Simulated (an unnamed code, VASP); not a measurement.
GaN in VASP and in the unnamed code

The input INCAR:

```
ALGO = Normal ; EDIFF = 1E-6
ENCUT = 520 ; ISIF = 2
ISMEAR = 0 ; LASPH = True
LCHARG = False ; LREAL = False
LWAVE = False ; NBANDS = 26
NELM = 100 ; PREC = Accurate
SIGMA = 0.05
```

KPOINTS

```
k-points
0
Gamma
  12 12 6
```

The input POSCAR:

```
GaN
1.0
    3.1516808476      0.0000000000      0.0000000000
   -1.5758404238      2.7294356786      0.0000000000
    0.0000000000      0.0000000000      4.5217000000
Ga N
2 2
Direct
    0.3333333333      0.6666666667      0.9992962937
    0.6666666667      0.3333333333      0.4992962937
    0.3333333333      0.6666666667      0.3757037063
    0.6666666667      0.3333333333      0.8757037063
```

Input for the unnamed code:

```yaml
crystal:
  lattice:
    - [3.1516808476, 0.0, 0.0]
    - [-1.5758404238, 2.7294356786, 0.0]
    - [0.0, 0.0, 4.5217]
  atoms:
    - { symbol: Ga, position: [0.3333333333, 0.6666666667, 0.9992962937] }
    - { symbol: Ga, position: [0.6666666667, 0.3333333333, 0.4992962937] }
    - { symbol: "N", position: [0.3333333333, 0.6666666667, 0.3757037063] }
    - { symbol: "N", position: [0.6666666667, 0.3333333333, 0.8757037063] }
basis:
  ecutwfc: 520.0
kpoints:
  mp_grid: { grid: [12, 12, 6] }
hamiltonian:
  xc: lda
  pseudopotentials: { kind: paw }
scf:
  occupations: { method: gaussian, width: 0.05 }
output:
  forces: true
  stress: true
  eigenvalues: true
```

Alike in both runs: task single point; functional LDA; k mesh 12 × 12 × 6; occupations gaussian, width 0.05 eV; no spin polarisation.

```csv
,VASP,unnamed code
version,VASP 6.6.1,unnamed code
potentials or method,"VASP PAW LDA potentials, release 64 (Ga_d, N)","scalar-relativistic, plane waves, PAW"
plane-wave cutoff (eV),520,520
valence electrons in the cell,36,36
```

|  | VASP | unnamed code | unnamed code less VASP |
| --- | --- | --- | --- |
| gap on the k mesh at the Fermi level (eV) | 2.85 | 2.84 | -0.005 |
| least direct gap on the mesh (eV) | 2.85 | 2.84 | -0.005 |
| rms of the force components (eV/Å) | 2.240 | 2.202 | -0.0382 |

LDA's correlation is that of Perdew and Zunger in VASP and of Perdew and Wang (1992) in the unnamed code. Atom by atom the forces differ by 0.038 eV/Å (rms over components).

Time and hardware:

|  | VASP | unnamed code |
| --- | --- | --- |
| wall time | not given | 14 s |
| run on | 1 core | 1 thread |
| processor | Intel Xeon 6975P-C (Granite Rapids) | Arm Neoverse N1 |
| launch command | `mpirun -np 1 vasp_std > vasp.out` | `dft run input.yaml --threads 1 --pin off --max-ram 2048MiB --backend cpu --events-out ev --progress --plain --runs-dir out` |

Each time is that of a single run on a host shared with other jobs, which can slow it. A time includes anything else that the run computed. The unnamed code was a development build. These times show the scale of the cost.
